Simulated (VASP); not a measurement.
Input of a VASP 6.6.1 run:

Contents of INCAR:

```
  PREC = Accurate
  ENCUT = 520
  EDIFF = 1E-6
  ISMEAR = 0
  SIGMA = 0.15
  LREAL = F
  LASPH = T
  NELM = 60
  ALGO = Normal
  ISIF = 2
  LWAVE = F
  LCHARG = F
  GGA = PS
  NBANDS = 14
```

File KPOINTS:

```
regular mesh
0
Gamma
  22 22 22
```

Contents of POSCAR:

```
HfN
1.0
    0.0000000000      2.6160491460      2.4335340893
    2.2510190326      0.0000000000      2.4335340893
    2.2510190326      2.6160491460      0.0000000000
Hf N
1 1
Direct
    0.0000000000      0.0000000000      0.0000000000
    0.7500000000      0.7500000000      0.7500000000
```

Potentials or basis: VASP PAW PBE potentials, release 64 (Hf_pv, N).

Run with:

```sh
$ cat potpaw_PBE.64/Hf_pv/POTCAR potpaw_PBE.64/N/POTCAR > POTCAR
$ mpirun -np 1 vasp_std > vasp.out
```

Q: What does it give for the pressure?

A: -0.8 GPa.

Q: Estimate the band gap on the k mesh.

A: Zero (an odd number of electrons rules out a gap without spin polarisation).

Stress tensor (GPa, compression positive):
```
  8.73   0.00   0.00
  0.00 -12.42   0.00
  0.00   0.00   1.42
```

Caveat: the cell differs from its parent crystal (strain -0.0750 x Voigt [1, -1, 0, 0, 0, 0]); the stress differs along the axes, from -12 to 9 GPa; the PAW data sets were made with another functional, which shifts forces and pressure a little; spin-orbit coupling is left out, which moves the levels of the heavy elements; an odd number of electrons without spin polarisation forces a metal; a magnetic or distorted state may lie lower.

Run time: the PBEsol single point behind this (2 atoms in its input) took 5.6 min on one MPI rank of AMD EPYC 9R45 (Zen 5). The host was shared with other jobs, which can slow a run.
